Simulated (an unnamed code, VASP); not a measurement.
# Bi3O in VASP and in the unnamed code

```
Bi O
1.0
     0.00000    3.69798    3.69798
     3.69798    0.00000    3.69798
     3.69798    3.69798    0.00000
Bi O
3 1
Direct
  0.00000 0.00000 0.00000
  0.25000 0.25000 0.25000
  0.75000 0.75000 0.75000
  0.50000 0.50000 0.50000
```

Change from the starting cell: species swapped into the Sn3Bi type (Fm-3m, No. 225).

Alike in both runs: task single point; functional PBE; k mesh 4 × 4 × 4; occupations gaussian, width 0.1 eV; no spin polarisation.

|  | VASP | unnamed code |
| --- | --- | --- |
| version | VASP 6.6.1 | unnamed code |
| potentials or method | VASP PAW PBE potentials, release 64 (Bi_d, O) | scalar-relativistic, plane waves, PAW |
| plane-wave cutoff (eV) | 520 | 420 |
| valence electrons in the cell | 51 | 51 |

VASP gave:

| Item | Value |
| --- | --- |
| gap on the k mesh at the Fermi level (eV) | none |
| pressure (GPa) | -1.5 |

Q: What did the unnamed code give for the same quantities?

A: gap on the k mesh at the Fermi level (eV): none; pressure (GPa): -1.4.

A gap of «none» marks a metal or a gap that the smearing closes.

The k mesh is coarse, so the values compare programs but aren't converged. Spin-orbit coupling is off throughout.

How long it took:

|  | VASP | unnamed code |
| --- | --- | --- |
| wall time | not given | 1.6 s |
| run on | 1 core | 1 thread |
| processor | Intel Xeon 8259CL | Intel Xeon Platinum 8259CL (Skylake/Cascade Lake) |
| launch command | `mpirun -np 1 vasp_std > vasp.out` | `dft run input.yaml --threads 1 --pin off --max-ram 2560MiB --backend cpu --events-out ev --progress --plain --runs-dir out` |

Each run was timed once on a shared host, so it is rough. A time includes anything else that the run computed. The unnamed code was a development build. These times show the scale of the cost.
